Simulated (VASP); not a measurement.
A run of VASP 6.6.1 is set up as follows.

File INCAR:

```
PREC     = Accurate       # precision mode
ENCUT    = 600            # plane-wave cutoff, eV
EDIFF    = 1E-6           # SCF threshold, eV
ISMEAR   = -1             # smearing method
SIGMA    = 0.03           # smearing width, eV
LREAL    = False          # projectors in reciprocal space
LASPH    = True           # aspherical terms in the spheres
NELM     = 120            # most SCF steps
ALGO     = Normal         # electronic algorithm
ISIF     = 2              # what is computed and relaxed
LWAVE    = False          # write WAVECAR
LCHARG   = True           # write CHGCAR
GGA      = CA             # functional
LELF     = True           # ELF
LVHAR    = True         
NBANDS   = 10             # bands
GGA_COMPAT= False
```

KPOINTS

```
regular mesh
0
Gamma
  16 16 16
```

File POSCAR:

```
Fe
1.0
   -1.3498227879      1.3498227879      1.3498227879
    1.3498227879     -1.3498227879      1.3498227879
    1.3498227879      1.3498227879     -1.3498227879
Fe
1
Direct
    0.0000000000      0.0000000000      0.0000000000
```

Potentials or basis: VASP PAW LDA potentials, release 64 (Fe).

Run with:

```bash
$ cat potpaw_LDA.64/Fe/POTCAR > POTCAR
$ mpirun -np 1 vasp_std > vasp.out
```

Q: What does it give for the band gap on the k mesh?

A: Zero (band 4 reaches 8.50 eV, above the bottom of band 5 at 6.21 eV).

Q: Estimate the pressure.

A: -1.4 GPa.

Caveat: the run has no spin polarisation. Spin polarisation is off, so any magnetic state and its effect on volume and gap are missing.

Timing: the LDA single point behind this took 6.7 s of wall time on one MPI rank of Intel Xeon 6975P-C (Granite Rapids). The host was shared with other jobs, which can slow a run.
